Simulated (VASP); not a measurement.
# CaO (Fm-3m) in VASP: settings compared, part 2 of 2

VASP 6.6.1. Earlier steps stand in the parts before.

## Step 4: Elastic constants, PBEsol

INCAR reads:

```
PREC = Accurate ; ENCUT = 600
EDIFF = 1E-8 ; ISMEAR = -1
SIGMA = 0.05 ; LREAL = False
LASPH = True ; NELM = 100
ALGO = Normal ; ISIF = 3
LWAVE = False ; LCHARG = False
GGA = PS ; NBANDS = 15
IBRION = 6 ; NFREE = 2
POTIM = 0.015 ; NSW = 1
```

KPOINTS reads:

```
Automatic mesh
0
Gamma
  7 7 7
```

POSCAR reads:

```
CaO
1.0
    0.0000000000      2.4035556960      2.4035556960
    2.4035556960      0.0000000000      2.4035556960
    2.4035556960      2.4035556960      0.0000000000
Ca O
1 1
Direct
    0.0000000000      0.0000000000      0.0000000000
    0.5000000000      0.5000000000      0.5000000000
```

Run with:

```
$ cat potpaw_PBE.64/Ca_sv/POTCAR potpaw_PBE.64/O/POTCAR > POTCAR
$ mpirun -np 1 vasp_std > vasp.out
```

Run time: 2.5 min. Hardware: 1 thread of Intel Xeon 6975P-C (Granite Rapids), shared host; peak memory 0.23 GiB.

It converged, with:

- Elastic constants C11, C12, C44: 207, 55, 76 GPa
- Voigt bulk modulus: 106 GPa
- Highest phonon frequency at Γ, LO-TO splitting left out: 261 cm⁻¹

Phonon frequencies in cm⁻¹ (negative: imaginary):
```
              q point        frequencies
(0.000, 0.000, 0.000)  0 0 0 261 261 261
```

Elastic tensor in Voigt notation (GPa, in the Cartesian axes of the cell as first typed):
```
207  55  55   0   0   0
 55 207  55   0   0   0
 55  55 207   0   0   0
  0   0   0  76   0   0
  0   0   0   0  76   0
  0   0   0   0   0  76
```

Clamped-ion elastic tensor (GPa):
```
207  55  55   0   0   0
 55 207  55   0   0   0
 55  55 207   0   0   0
  0   0   0  76   0   0
  0   0   0   0  76   0
  0   0   0   0   0  76
```

On the elastic constants: the cell is under a tension of 2.2 GPa (a pressure of −2.2 GPa), the mean of the first three numbers on the first "in kB" line of OUTCAR. With IBRION = 6, VASP's tables follow a convention in which the nine constants of the upper-left block (C11, C12, …, C33) lack the cell's pressure, while stability, moduli and sound speeds follow from the slopes of stress against strain, which include it. So 2.2 GPa was taken from those nine, and the others, such as C44, are unchanged. That makes C11 207 GPa in place of 210, and the Voigt bulk modulus 106 GPa in place of 108.

Caveat: the cell is under stress, which shifts elastic constants; the PAW data sets were made with another functional, which shifts forces and pressure a little.

## Step 5: Vibrations by perturbation theory, LDA

INCAR reads:

```
SYSTEM = CaO
  ALGO = Normal
  EDIFF = 1E-8
  ENCUT = 520
  GGA = CA
  IBRION = 8
  ISIF = 2
  ISMEAR = -1
  LASPH = .TRUE.
  LCHARG = .TRUE.
  LREAL = .FALSE.
  LWAVE = .FALSE.
  NBANDS = 15
  NELM = 60
  NSW = 1
  PREC = Accurate
  SIGMA = 0.05
```

KPOINTS reads:

```
k-points
0
G
  7 7 7
  0 0 0
```

POSCAR is that of step 4.

Potentials or basis: VASP PAW LDA potentials, release 64 (Ca_sv, O).

Run with:

```
$ cat potpaw_LDA.64/Ca_sv/POTCAR potpaw_LDA.64/O/POTCAR > POTCAR
$ mpirun -np 1 vasp_std > vasp.out
```

OUTCAR:

```text
SYSTEM = CaO
   EDIFF = 1E-8
   ENCUT = 520
   GGA = CA
   IBRION = 8
   ISIF = 2
   ISMEAR = -1
   LASPH = .TRUE.
   LREAL = .FALSE.
   NELM = 60
   NSW = 1
   PREC = Accurate

 ion  position               nearest neighbor table
   1  0.000  0.000  0.000-   2 2.40   2 2.40   2 2.40   2 2.40   2 2.40   2 2.40
   2  0.500  0.500  0.500-   1 2.40   1 2.40   1 2.40   1 2.40   1 2.40   1 2.40

  LATTYP: Found a face centered cubic cell.
 ALAT       =     4.8071113920

  Lattice vectors:

 A1 = (   0.0000000000,   2.4035556960,   2.4035556960)
 A2 = (   2.4035556960,   0.0000000000,   2.4035556960)
 A3 = (   2.4035556960,   2.4035556960,   0.0000000000)

Analysis of symmetry for initial positions (statically):
=====================================================================
 Subroutine PRICEL returns:
 Original cell was already a primitive cell.

 Routine SETGRP: Setting up the symmetry group for a
 face centered cubic supercell.

 Subroutine GETGRP returns: Found 48 space group operations
 (whereof 48 operations were pure point group operations)
 out of a pool of 48 trial point group operations.

The static configuration has the point symmetry O_h .

Analysis of symmetry for dynamics (positions and initial velocities):
=====================================================================
 Subroutine PRICEL returns:
[... 542 lines left out ...]
      0.00000      0.00000      0.00000        -0.000000      0.000000     -0.000000
      2.40356      2.40356      2.40356         0.000000     -0.000000      0.000000
 -----------------------------------------------------------------------------------
    total drift:                                0.000000      0.000000      0.000000

  FREE ENERGIE OF THE ION-ELECTRON SYSTEM (eV)
  ---------------------------------------------------
  free  energy   TOTEN  =       -14.1920158948 eV

  energy  without entropy=      -14.1920158947  energy(sigma->0) =      -14.19201589

[... ionic steps 2 to 3 ...]

--------------------------------------- Ionic step        4  -------------------------------------------

------------------------ aborting loop because EDIFF is reached ----------------------------------------

[... ionic steps 5 to 6 ...]

--------------------------------------- Ionic step        7  -------------------------------------------

 Free energy of the ion-electron system (eV)
  ---------------------------------------------------
  ---------------------------------------------------
  free energy    TOTEN  =        -0.35691820 eV

  energy without entropy =       -0.35691820

------------------------ aborting loop because EDIFF is reached ----------------------------------------

 INTERNAL STRAIN TENSOR  FOR ION    2  DIRECTION 1   (eV/Angst):
 -----------------------------------------------------------------------------
     0.01495  0.00000 -0.00000
     0.00000 -0.00913 -0.00000
    -0.00000 -0.00000 -0.00913

 INTERNAL STRAIN TENSOR FOR ION    2 for displacements in x,y,z  (eV/Angst):
          X           Y           Z          XY          YZ          ZX
  --------------------------------------------------------------------------------
  x     0.00000     0.00000     0.00000     0.00000     0.00000     0.00000
  y     0.00000     0.00000     0.00000     0.00000     0.00000     0.00000
  z     0.00000     0.00000     0.00000     0.00000     0.00000     0.00000

 SECOND DERIVATIVES (NOT SYMMETRIZED)
 ------------------------------------
               1X          1Y          1Z          2X          2Y          2Z
  1X    -2.667357    0.000000    0.000000    2.667357    0.000000    0.000000
  1Y     0.000000   -2.667357    0.000000    0.000000    2.667357    0.000000
  1Z     0.000000    0.000000   -2.667357    0.000000    0.000000    2.667357
  2X     2.645581    0.000000    0.000000   -2.645581    0.000000    0.000000
  2Y     0.000000    2.645581    0.000000    0.000000   -2.645581    0.000000
  2Z     0.000000    0.000000    2.645581    0.000000    0.000000   -2.645581

 Eigenvectors and eigenvalues of the dynamical matrix
 ----------------------------------------------------

   1 f  =    7.528434 THz    47.302546 2PiTHz  251.121526 cm-1    31.135087 meV
             X         Y         Z           dx          dy          dz
      0.000000  0.000000  0.000000    -0.000000   -0.535717   -0.000000
      2.403556  2.403556  2.403556     0.000000    0.844398    0.000000
[... 21 lines left out ...]
   6 f/i=    0.013958 THz     0.087701 2PiTHz    0.465590 cm-1     0.057726 meV
             X         Y         Z           dx          dy          dz
      0.000000  0.000000  0.000000     0.009802   -0.257196    0.804215
      2.403556  2.403556  2.403556     0.006218   -0.163175    0.510224

--------------------------------------------------------------------------------------------------------

 ELASTIC MODULI CONTR FROM IONIC RELAXATION (kBar)
 Direction    XX          YY          ZZ          XY          YZ          ZX
 --------------------------------------------------------------------------------
 XX           0.0000      0.0000      0.0000      0.0000      0.0000      0.0000
 YY           0.0000      0.0000      0.0000      0.0000      0.0000      0.0000
 ZZ           0.0000      0.0000      0.0000      0.0000      0.0000      0.0000
 XY           0.0000      0.0000      0.0000      0.0000      0.0000      0.0000
 YZ           0.0000      0.0000      0.0000      0.0000      0.0000      0.0000
 ZX           0.0000      0.0000      0.0000      0.0000      0.0000      0.0000
 --------------------------------------------------------------------------------
```

OSZICAR:

```text
N       E                     dE             d eps       ncg     rms          rms(c)
DAV:   1     0.120773129106E+03    0.12077E+03   -0.84103E+03   600   0.109E+03
DAV:   2    -0.108369590192E+02   -0.13161E+03   -0.12209E+03   712   0.287E+02
DAV:   3    -0.157741322288E+02   -0.49372E+01   -0.49059E+01   740   0.581E+01
[... 50 lines left out ...]
RMM:   9    -0.356918140511E+00   -0.28505E-06    0.50440E-07  2604   0.760E-04    0.322E-05
RMM:  10    -0.356918282666E+00   -0.14215E-06    0.63564E-07  2621   0.329E-04    0.169E-05
RMM:  11    -0.356918162883E+00    0.11978E-06    0.75047E-07  2562   0.154E-04    0.548E-06
RMM:  12    -0.356918210327E+00   -0.47443E-07    0.40569E-07  2636   0.717E-05    0.259E-06
RMM:  13    -0.356918202062E+00    0.82649E-08    0.15853E-07  2686   0.351E-05    0.203E-06
RMM:  14    -0.356918201406E+00    0.65646E-09    0.18461E-08  2332   0.195E-05    0.197E-06
 Linear response finished
```

stdout:

```text
POSCAR found type information on POSCAR CaO
 POSCAR found :  2 types and       2 ions
 scaLAPACK will be used
 LDA part: xc-table for (Slater(with rela. corr.)+CA(PZ))
 , standard interpolation
 POSCAR, INCAR and KPOINTS ok, starting setup
 FFT: planning ... GRIDC
 FFT: planning ... GRID_SOFT
 FFT: planning ... GRID
 WAVECAR not read
 entering main loop
 Linear response reoptimize wavefunctions to high precision
 Linear response DOF=           2
 Linear response progress:
 first order change of Fermi-energy   0.10911E-04
 force on displaced ion       1 direction 1 :  -2.667   0.000   0.000
 Linear response progress:
 first order change of Fermi-energy   0.14380E-03
 force on displaced ion       2 direction 1 :  -2.646   0.000   0.000
 Linear response finished
```

It took 2.3 min on 1 thread of AMD EPYC 7R43 (Zen 3), shared host; peak memory 0.16 GiB.

Results:

| Property | Result |
| --- | --- |
| Highest phonon frequency at Γ, LO-TO splitting left out | 251 cm⁻¹ |

Phonon frequencies in cm⁻¹ (negative: imaginary):
```csv
q point,frequencies
"(0.000, 0.000, 0.000)",0 0 0 251 251 251
```

Caveat: the cell wasn't relaxed at this level first, which shifts response properties.

## Step 6: Vibrations by perturbation theory, PBE

INCAR reads:

```
PREC = Accurate ; ENCUT = 520
EDIFF = 1E-8 ; ISMEAR = -1
SIGMA = 0.05 ; LREAL = F
LASPH = T ; NELM = 80
ALGO = Normal ; ISIF = 2
LWAVE = F ; LCHARG = T
GGA = PE ; IBRION = 8
NSW = 1
```

KPOINTS reads:

```
Automatic mesh
0
Gamma
  7 7 7
```

POSCAR is that of step 5.

Potentials or basis: VASP PAW PBE potentials, release 64 (Ca_sv, O).

Run with:

```
$ cat potpaw_PBE.64/Ca_sv/POTCAR potpaw_PBE.64/O/POTCAR > POTCAR
$ mpirun -np 1 vasp_std > vasp.out
```

OUTCAR:

```text
PREC = Accurate
   ENCUT = 520
   EDIFF = 1E-8
   ISMEAR = -1
   LREAL = F
   LASPH = T
   NELM = 80
   ISIF = 2
   GGA = PE
   IBRION = 8
   NSW = 1

 ion  position               nearest neighbor table
   1  0.000  0.000  0.000-   2 2.40   2 2.40   2 2.40   2 2.40   2 2.40   2 2.40
   2  0.500  0.500  0.500-   1 2.40   1 2.40   1 2.40   1 2.40   1 2.40   1 2.40

  LATTYP: Found a face centered cubic cell.
 ALAT       =     4.8071113920

  Lattice vectors:

 A1 = (   0.0000000000,   2.4035556960,   2.4035556960)
 A2 = (   2.4035556960,   0.0000000000,   2.4035556960)
 A3 = (   2.4035556960,   2.4035556960,   0.0000000000)

Analysis of symmetry for initial positions (statically):
=====================================================================
 Subroutine PRICEL returns:
 Original cell was already a primitive cell.

 Routine SETGRP: Setting up the symmetry group for a
 face centered cubic supercell.

 Subroutine GETGRP returns: Found 48 space group operations
[... 521 lines left out ...]
 -----------------------------------------------------------------------------
     0.01579 -0.00000 -0.00000
    -0.00000 -0.00935 -0.00000
    -0.00000 -0.00000 -0.00935

 INTERNAL STRAIN TENSOR FOR ION    2 for displacements in x,y,z  (eV/Angst):
          X           Y           Z          XY          YZ          ZX
  --------------------------------------------------------------------------------
  x     0.00000     0.00000     0.00000     0.00000     0.00000     0.00000
  y     0.00000     0.00000     0.00000     0.00000     0.00000     0.00000
  z     0.00000     0.00000     0.00000     0.00000     0.00000     0.00000

 SECOND DERIVATIVES (NOT SYMMETRIZED)
 ------------------------------------
               1X          1Y          1Z          2X          2Y          2Z
  1X    -3.136436    0.000000    0.000000    3.136436    0.000000    0.000000
  1Y     0.000000   -3.136436    0.000000    0.000000    3.136436    0.000000
  1Z     0.000000    0.000000   -3.136436    0.000000    0.000000    3.136436
  2X     3.102879    0.000000    0.000000   -3.102879    0.000000    0.000000
  2Y     0.000000    3.102879    0.000000    0.000000   -3.102879    0.000000
  2Z     0.000000    0.000000    3.102879    0.000000    0.000000   -3.102879

 Eigenvectors and eigenvalues of the dynamical matrix
 ----------------------------------------------------

   1 f  =    8.156178 THz    51.246778 2PiTHz  272.060816 cm-1    33.731227 meV
             X         Y         Z           dx          dy          dz
      0.000000  0.000000  0.000000     0.535536   -0.020262    0.017557
      2.403556  2.403556  2.403556    -0.843031    0.031896   -0.027638
[... 21 lines left out ...]
   6 f/i=    0.019854 THz     0.124745 2PiTHz    0.662250 cm-1     0.082109 meV
             X         Y         Z           dx          dy          dz
      0.000000  0.000000  0.000000     0.582330    0.604087   -0.091939
      2.403556  2.403556  2.403556     0.369926    0.383747   -0.058404

--------------------------------------------------------------------------------------------------------

 ELASTIC MODULI CONTR FROM IONIC RELAXATION (kBar)
 Direction    XX          YY          ZZ          XY          YZ          ZX
 --------------------------------------------------------------------------------
 XX           0.0000      0.0000      0.0000      0.0000      0.0000      0.0000
 YY           0.0000      0.0000      0.0000      0.0000      0.0000      0.0000
 ZZ           0.0000      0.0000      0.0000      0.0000      0.0000      0.0000
 XY           0.0000      0.0000      0.0000      0.0000      0.0000      0.0000
 YZ           0.0000      0.0000      0.0000      0.0000      0.0000      0.0000
 ZX           0.0000      0.0000      0.0000      0.0000      0.0000      0.0000
 --------------------------------------------------------------------------------
```

It took 4.6 min on 1 thread of Intel Xeon 8259CL, shared host; peak memory 0.2 GiB.

Results:

```yaml
Highest_phonon_frequency_at_Γ_LO-TO_splitting_left_out: 272 cm⁻¹
```

Phonon frequencies in cm⁻¹ (negative: imaginary):
```tsv
q point	frequencies
(0.000, 0.000, 0.000)	-1 -1 -1 272 272 272
```

Caveat: the cell wasn't relaxed at this level first, which shifts response properties.
